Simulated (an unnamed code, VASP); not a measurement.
# One calculation of BN, two programs

```xyz
8
Lattice="2.5065 0.0000 0.0000 -1.2533 2.1707 0.0000 0.0000 0.0000 27.2356" Properties=species:S:1:pos:R:3 pbc="T T T"
B     0.0000    1.4471    1.6545
B     0.0000    1.4471    8.2723
B     1.2533    0.7236    4.9634
B     1.2533    0.7236   11.5812
N     1.2533    0.7236    1.6545
N     1.2533    0.7236    8.2723
N     0.0000    1.4471    4.9634
N     0.0000    1.4471   11.5812
```

Alike in both runs: task relaxation of the atoms; functional PBE; dispersion D3(BJ); k mesh 12 × 12 × 1; no spin polarisation.

|  | VASP | unnamed code |
| --- | --- | --- |
| version | VASP 6.6.1 | unnamed code |
| potentials or method | VASP PAW PBE potentials, release 64 (B, N) | scalar-relativistic, plane waves, PAW |
| plane-wave cutoff (eV) | 520 | 560 |
| occupations | gaussian, width 0.01 eV | fixed |
| valence electrons in the cell | 32 | 32 |

The unnamed code gave:

```
gap on the k mesh at the Fermi level, each at its own relaxed structure (eV) : 4.33
```

Task: Which values does VASP return?

Result: gap on the k mesh at the Fermi level, each at its own relaxed structure (eV): 4.32.

Run times:

|  | VASP | unnamed code |
| --- | --- | --- |
| wall time | not given | 14 s |
| run on | 1 core | 4 threads |
| processor | Intel Xeon 8259CL | Intel Xeon Platinum 8175M (Skylake/Cascade Lake) |
| launch command | `mpirun -np 1 vasp_std > vasp.out` | `dft run input.yaml --threads 4 --pin off --max-ram 8192MiB --backend cpu --events-out ev --progress --plain --runs-dir out` |

Each time is that of a single run on a host shared with other jobs, which can slow it. The unnamed code's time covers its whole relaxation, of 5 steps. The unnamed code was a development build.
